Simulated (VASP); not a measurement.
# Ga in VASP: single point with PBE

Aim: the single point of Ga with PBE.

Program: VASP 6.6.1. These are calculated values, not measurements. Logs are shortened: lines on timing, memory, paths and dates and some standing lists are left out, and cuts for length are marked.

## (1) The cell of the first run

The cell holds a sublattice, 3 atoms: a = 4.255 Å, b = 4.255 Å, c = 4.255 Å, α = 90.00°, β = 90.00°, γ = 90.00°.

## (2) Single point, PBE

Input file INCAR:

```
SYSTEM = Ga
PREC     = Accurate       ! precision mode
ENCUT    = 400            ! plane-wave cutoff, eV
EDIFF    = 1E-6           ! SCF threshold, eV
ISMEAR   = 0              ! smearing method
SIGMA    = 0.1            ! smearing width, eV
LREAL    = .False.        ! projectors in reciprocal space
LASPH    = .True.         ! aspherical terms in the spheres
NELM     = 120            ! most SCF steps
ALGO     = Normal         ! electronic algorithm
ISIF     = 2              ! what is computed and relaxed
LWAVE    = .False.        ! write WAVECAR
LCHARG   = .True.         ! write CHGCAR
GGA      = PE             ! functional
LELF     = .True.         ! ELF
LVHAR    = .True.       
NBANDS   = 26             ! bands
GGA_COMPAT= .False.
```

Input file KPOINTS:

```
regular mesh
0
Gamma
  8 8 8
  0 0 0
```

Input file POSCAR:

```
Ga
1.0
    4.2550579700      0.0000000000      0.0000000000
    0.0000000000      4.2550579700      0.0000000000
    0.0000000000      0.0000000000      4.2550579700
Ga
3
Direct
    0.0000000000      0.5000000000      0.5000000000
    0.5000000000      0.0000000000      0.5000000000
    0.5000000000      0.5000000000      0.0000000000
```

Potentials or basis: VASP PAW PBE potentials, release 64 (Ga_d).

Launch:

```bash
> cat potpaw_PBE.64/Ga_d/POTCAR > POTCAR
> mpirun -np 1 vasp_std > vasp.out
```

OUTCAR:

```text
SYSTEM = Ga
   PREC = Accurate
   ENCUT = 400
   EDIFF = 1E-6
   ISMEAR = 0
   LREAL = .False.
   LASPH = .True.
   NELM = 120
   ISIF = 2
   GGA = PE

 ion  position               nearest neighbor table
   1  0.000  0.500  0.500-
   2  0.500  0.000  0.500-
   3  0.500  0.500  0.000-

  LATTYP: Found a simple cubic cell.
 ALAT       =     4.2550579700

  Lattice vectors:

 A1 = (   4.2550579700,   0.0000000000,   0.0000000000)
 A2 = (   0.0000000000,   4.2550579700,   0.0000000000)
 A3 = (   0.0000000000,   0.0000000000,   4.2550579700)

Analysis of symmetry for initial positions (statically):
=====================================================================
 Subroutine PRICEL returns:
 Original cell was already a primitive cell.

 Routine SETGRP: Setting up the symmetry group for a
 simple cubic supercell.

 Subroutine GETGRP returns: Found 48 space group operations
 (whereof 48 operations were pure point group operations)
 out of a pool of 48 trial point group operations.

The static configuration has the point symmetry O_h .

Analysis of symmetry for dynamics (positions and initial velocities):
=====================================================================
 Subroutine PRICEL returns:
 Original cell was already a primitive cell.

 Routine SETGRP: Setting up the symmetry group for a
 simple cubic supercell.

 Subroutine GETGRP returns: Found 48 space group operations
 (whereof 48 operations were pure point group operations)
 out of a pool of 48 trial point group operations.

The dynamic configuration has the point symmetry O_h .

 Subroutine INISYM returns: Found 48 space group operations
 (whereof 48 operations are pure point group operations),
 and found     1 'primitive' translations

----------------------------------------------------------------------------------------

                                     Primitive cell

  volume of cell :      77.0400

  direct lattice vectors                    reciprocal lattice vectors
     4.255057970  0.000000000  0.000000000     0.235014424  0.000000000  0.000000000
     0.000000000  4.255057970  0.000000000     0.000000000  0.235014424  0.000000000
     0.000000000  0.000000000  4.255057970     0.000000000  0.000000000  0.235014424

  length of vectors
     4.255057970  4.255057970  4.255057970     0.235014424  0.235014424  0.235014424

  position of ions in fractional coordinates (direct lattice)
     0.000000000  0.500000000  0.500000000
     0.500000000  0.000000000  0.500000000
[... 79 lines left out ...]
   EDIFF  = 0.1E-05   stopping-criterion for ELM
   LREAL  =      F    real-space projection
   EDIFFG = 0.1E-04   stopping-criterion for IOM
   NSW    =      0    number of steps for IOM
   IBRION =     -1    ionic relax: 0-MD 1-quasi-New 2-CG
   NFREE  =      0    steps in history (QN), initial steepest desc. (CG)
   ISIF   =      2    stress and relaxation
   ISYM   =      2    0-nonsym 1-usesym 2-fastsym
   POTIM  = 0.5000    time-step for ionic-motion
   TEBEG  =    0.0;   TEEND  =   0.0 temperature during run
   PSTRESS=    0.0 pullay stress
   NELECT =      39.0000    total number of electrons
   NUPDOWN=      -1.0000    fix difference up-down
   EMIN   =  10.00;   EMAX   =-10.00  energy-range for DOS
   EFERMI =   0.00;   METHOD = LEGACY
   ISMEAR =     0;   SIGMA  =   0.10  broadening in eV -4-tet -1-fermi 0-gaus
   EFERMI_NEDOS =   21; number of points for ismear=-14 and -15
   IALGO  =     38    algorithm
   IMIX   =      4    mixing-type and parameters
     AMIX     =   0.40;   BMIX     =  1.00
     AMIX_MAG =   1.60;   BMIX_MAG =  1.00
  volume/ion in A,a.u.               =      25.68       173.30
  Fermi-wavevector in a.u.,A,eV,Ry     =   1.304741  2.465602 23.161856  1.702348
  Thomas-Fermi vector in A             =   2.435656
   LORBIT       =      0    0 simple, 1 ext, 2 COOP (PROOUT), +10 PAW based schemes
   GGA     = PE    functional components
   LHFCALC =     F    Hartree Fock is set to
   AEXX    =    0.0000 exact exchange contribution
   IVDW    =     0    specifies the selected vdW correction
   LEPSILON=     F    determine dielectric tensor
   LRPA    =     F    only Hartree local field effects (RPA)
 non-spin polarized calculation
 Gauss-broadening in eV      SIGMA  =   0.10
  energy-cutoff  :      400.00
  volume of cell :       77.04
 maximum number of plane-waves:      1420
 NGX is ok and might be reduce to    28
   NGX = 13   NGY = 13   NGZ = 13

 number of electron      38.9999998 magnetization

 Free energy of the ion-electron system (eV)
  ---------------------------------------------------
  ext. energy  EPLUGINS =         0.00000000
  ---------------------------------------------------
  free energy    TOTEN  =        -8.13765347 eV

  energy without entropy =       -8.12184398  energy(sigma->0) =       -8.12974872

 E-fermi :   2.9096     XC(G=0):  -9.4014

 val. band max:        2.8978540469   @ k =   0.3750   0.2500   0.1250
 cond. band min:       2.9775412577   @ k =   0.2500   0.1250   0.0000
 fundamental gap:      0.0796872108
 Fermi energy:         2.9096060390

 k-point     1 :       0.0000    0.0000    0.0000
  band No.  band energies     occupation
      1     -11.9719      2.00000
      2     -11.9719      2.00000
      3     -11.9719      2.00000
      4     -11.9679      2.00000
      5     -11.8890      2.00000
      6     -11.8890      2.00000
[... 685 lines left out ...]
     25       9.1482      0.00000
     26       9.4138      0.00000

 [... further k-points ...]

------------------------ aborting loop because EDIFF is reached ----------------------------------------

  FORCE on cell =-STRESS in cart. coord.  units (eV):
  Direction    XX          YY          ZZ          XY          YZ          ZX
  --------------------------------------------------------------------------------------
  -------------------------------------------------------------------------------------
  Total       -2.8621005     -2.8621005     -2.8621005      0.0000000     -0.0000000      0.0000000
  in kB      -59.5222062    -59.5222062    -59.5222062      0.0000000     -0.0000000      0.0000000
  external PRESSURE =     -59.5222062 kB  Pullay stress =       0.0000000 kB

 VOLUME and BASIS-vectors are now :
 -----------------------------------------------------------------------------
  energy-cutoff  :      400.00
  volume of cell :       77.04
      direct lattice vectors                 reciprocal lattice vectors
     4.255057970  0.000000000  0.000000000     0.235014424  0.000000000  0.000000000
     0.000000000  4.255057970  0.000000000     0.000000000  0.235014424  0.000000000
     0.000000000  0.000000000  4.255057970     0.000000000  0.000000000  0.235014424

 POSITION                                       TOTAL-FORCE (eV/Angst)
 -----------------------------------------------------------------------------------
      0.00000      2.12753      2.12753         0.000000      0.000000      0.000000
      2.12753      0.00000      2.12753         0.000000      0.000000      0.000000
      2.12753      2.12753      0.00000         0.000000      0.000000      0.000000
 -----------------------------------------------------------------------------------
    total drift:                                0.000000      0.000000      0.000000

  FREE ENERGIE OF THE ION-ELECTRON SYSTEM (eV)
  ---------------------------------------------------
  free  energy   TOTEN  =        -8.1376534695 eV

  energy  without entropy=       -8.1218439769  energy(sigma->0) =       -8.12974872
```

OSZICAR:

```text
N       E                     dE             d eps       ncg     rms          rms(c)
DAV:   1     0.212776644437E+03    0.21278E+03   -0.17294E+04  1836   0.218E+03
DAV:   2     0.145099744206E+02   -0.19827E+03   -0.19514E+03  1976   0.406E+02
DAV:   3    -0.767252686660E+01   -0.22183E+02   -0.21998E+02  2074   0.119E+02
DAV:   4    -0.818799327523E+01   -0.51547E+00   -0.51503E+00  2224   0.207E+01
DAV:   5    -0.819620885842E+01   -0.82156E-02   -0.82146E-02  2198   0.265E+00    0.129E+00
DAV:   6    -0.814669722565E+01    0.49512E-01   -0.10195E-01  2378   0.392E+00    0.704E-01
DAV:   7    -0.813705890453E+01    0.96383E-02   -0.46295E-02  2218   0.180E+00    0.183E-01
DAV:   8    -0.813739672984E+01   -0.33783E-03   -0.56679E-03  2006   0.821E-01    0.638E-02
DAV:   9    -0.813762640667E+01   -0.22968E-03   -0.39543E-04  2280   0.140E-01    0.170E-02
DAV:  10    -0.813765609297E+01   -0.29686E-04   -0.10624E-04  1976   0.966E-02    0.709E-03
DAV:  11    -0.813765344535E+01    0.26476E-05   -0.26951E-05  2088   0.588E-02    0.153E-03
DAV:  12    -0.813765346953E+01   -0.24177E-07   -0.10250E-06  1716   0.777E-03
   1 F= -.81376535E+01 E0= -.81297487E+01  d E =-.158095E-01
```

stdout:

```text
POSCAR found type information on POSCAR Ga
 POSCAR found :  1 types and       3 ions
 scaLAPACK will be used
 LDA part: xc-table for (Slater+PW92), standard interpolation
 POSCAR, INCAR and KPOINTS ok, starting setup
 FFT: planning ... GRIDC
 FFT: planning ... GRID_SOFT
 FFT: planning ... GRID
 WAVECAR not read
 entering main loop
```

Run time: 20 s. Hardware: 1 thread of Intel Xeon 6975P-C (Granite Rapids), shared host; peak memory 0.17 GiB.

Results:

* Free energy: -8.1377 eV
* Pressure: -6.0 GPa
